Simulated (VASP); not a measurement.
Ca3As, 8 atoms in the cell. Symmetry: P6_3/mmc, No. 194, hexagonal system. Conventional cell: a = 6.900 Å, b = 6.900 Å, c = 5.590 Å, α = 90.00°, β = 90.00°, γ = 120.00°. Within 4.4 Å of Ca (site symmetry mm2) lie 8 Ca at 3.35 to 3.55 Å and 4 As at 3.40 to 3.45 Å. As (site symmetry -6m2) has 12 Ca at 3.40 to 3.45 Å within 4.5 Å. The cell was generated, and may not be a known phase.

| Property | Result |
| --- | --- |
| Program | VASP 6.6.1 |
| Task | single point |
| Functional | PBE |
| Potentials or basis | VASP PAW PBE potentials, release 64 (Ca_sv, As) |
| Cutoff | 500 eV |
| k mesh | 3 × 3 × 3 |
| Occupations | gaussian, width 0.2 eV |
| Spin | no spin polarisation |
| Dipole correction | no |
| Further INCAR settings | ALGO = Normal; EDIFF = 1e-06; NBANDS = 45 |

Potentials or basis: VASP PAW PBE potentials, release 64 (Ca_sv, As).

Command:

```console
$ cat potpaw_PBE.64/Ca_sv/POTCAR potpaw_PBE.64/As/POTCAR > POTCAR
$ mpirun -np 1 vasp_std > vasp.out
```

Hardware: 1 thread of Intel(R) Xeon(R) Processor (Emerald Rapids), with other jobs on the host.

Task: Estimate the wall time of this run.

Result: Run time: 70 s on 1 thread of Intel(R) Xeon(R) Processor (Emerald Rapids), with other jobs on the host, peak memory 0.32 GiB. Counts: scf iterations 13, k points 6.
